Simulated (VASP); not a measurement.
Write the native input for VASP 6.6.1 that does the following.

```yaml
Task: single point
Functional: PBEsol
Potentials_or_basis: VASP PAW PBE potentials, release 64 (Ge_d, Mg)
Cutoff: 520 eV
k_mesh: 1 × 1 × 1, shifted
Occupations: fermi-dirac, width 0.05 eV
Spin: no spin polarisation
Dipole_correction: no
Further_INCAR_settings: LREAL = Auto; ALGO = Normal; EDIFF = 1e-07; NBANDS = 480; ISYM = 0
```

The structure of MgGe63 (a cell with a defect) lies in POSCAR:

```
MgGe63
1.0
   11.3511840000      0.0000000000      0.0000000000
    0.0000000000     11.3511840000      0.0000000000
    0.0000000000      0.0000000000     11.3511840000
Ge Mg
63 1
Direct
    0.0011720000      0.0006460000      0.9993120000
    0.9985950000      0.9987900000      0.4995240000
    0.9990480000      0.5015050000      0.9989640000
    0.9999830000      0.4999490000      0.4994370000
    0.5020010000      0.9992230000      0.9988650000
    0.5003340000      0.9997470000      0.4994920000
    0.5007030000      0.5003510000      0.9997270000
    0.1262800000      0.1255860000      0.1245030000
    0.1224890000      0.1221250000      0.6249710000
    0.1236800000      0.6243240000      0.1229990000
    0.1238550000      0.6265940000      0.6240590000
    0.6245440000      0.1235210000      0.1231840000
    0.6269460000      0.1243470000      0.6234240000
    0.6249630000      0.6240320000      0.1269060000
    0.6225000000      0.6221790000      0.6218300000
    0.2530410000      0.2527650000      0.0010180000
    0.2480870000      0.2475060000      0.4991790000
    0.2510480000      0.7500420000      0.9996710000
    0.2469830000      0.7545960000      0.4971360000
    0.7506240000      0.2503660000      0.9996700000
    0.7543130000      0.2475290000      0.4960050000
    0.7498390000      0.7496540000      0.9999520000
    0.7495620000      0.7489870000      0.5030920000
    0.3775760000      0.3767010000      0.1279000000
    0.3617970000      0.3628380000      0.6374230000
    0.3746470000      0.8757840000      0.1252730000
    0.3760950000      0.8735500000      0.6252960000
    0.8763010000      0.3742980000      0.1251090000
    0.8736710000      0.3753800000      0.6250370000
    0.8749140000      0.8745850000      0.1245870000
    0.8746610000      0.8747150000      0.6243370000
    0.2513380000      0.0015970000      0.2502160000
    0.2514500000      0.0001630000      0.7487850000
    0.2502560000      0.5039350000      0.2485260000
    0.2487970000      0.5030540000      0.7518810000
    0.7506270000      0.0002200000      0.2490160000
    0.7504090000      0.9990750000      0.7498990000
    0.7514910000      0.4982200000      0.2500680000
    0.7501040000      0.5042810000      0.7480000000
    0.3775570000      0.1264150000      0.3743970000
    0.3742290000      0.1242620000      0.8764720000
    0.3680780000      0.6306870000      0.3741560000
    0.3777920000      0.6269770000      0.8746850000
    0.8778600000      0.1230250000      0.3740250000
    0.8748660000      0.1250030000      0.8745700000
    0.8741800000      0.6257670000      0.3754910000
    0.8743490000      0.6242640000      0.8751870000
    0.0022730000      0.2504360000      0.2496550000
    0.0006130000      0.2508260000      0.7487980000
    0.0006710000      0.7500070000      0.2491460000
    0.9990520000      0.7503610000      0.7500720000
    0.5055040000      0.2501750000      0.2490080000
    0.5039840000      0.2496720000      0.7507410000
    0.5001870000      0.7506230000      0.2504470000
    0.5048980000      0.7496070000      0.7481520000
    0.1262660000      0.3767520000      0.3744860000
    0.1234900000      0.3740950000      0.8772370000
    0.1224690000      0.8781090000      0.3741410000
    0.1253210000      0.8746770000      0.8746620000
    0.6287310000      0.3709020000      0.3758530000
    0.6274140000      0.3776000000      0.8748630000
    0.6264290000      0.8743140000      0.3759490000
    0.6242750000      0.8744000000      0.8751550000
    0.4913000000      0.4931690000      0.4986080000
```

These files were run (other wordings do the same):

INCAR

```
SYSTEM = MgGe63
  PREC = Accurate
  ENCUT = 520
  EDIFF = 1E-7
  ISMEAR = -1
  SIGMA = 0.05
  LREAL = Auto
  LASPH = .True.
  NELM = 100
  ALGO = Normal
  ISIF = 2
  LWAVE = .False.
  LCHARG = .False.
  GGA = PS
  NBANDS = 480
  ISYM = 0
  LUSENCCL = .False.
```

KPOINTS

```
Automatic mesh
0
Gamma
  1 1 1
  0.25 0.25 0.25
```

Potentials or basis: VASP PAW PBE potentials, release 64 (Ge_d, Mg).

Launch:

```bash
$ cat potpaw_PBE.64/Ge_d/POTCAR potpaw_PBE.64/Mg/POTCAR > POTCAR
$ mpirun -np 1 vasp_std > vasp.out
```

Results of the run:

```yaml
Pressure: 0.3 GPa
Largest_force: 0.275 eV/Å
Band_gap_on_the_k_mesh: 0.02 eV
```

Caveat: the smearing spreads over this small gap; the PAW data sets were made with another functional, which shifts forces and pressure a little.

Wall time 8.9 min on 1 × NVIDIA H100 80GB with 1 thread of AMD EPYC 7R13 Processor (Zen 3) (shared host), peak memory 2.9 GiB.
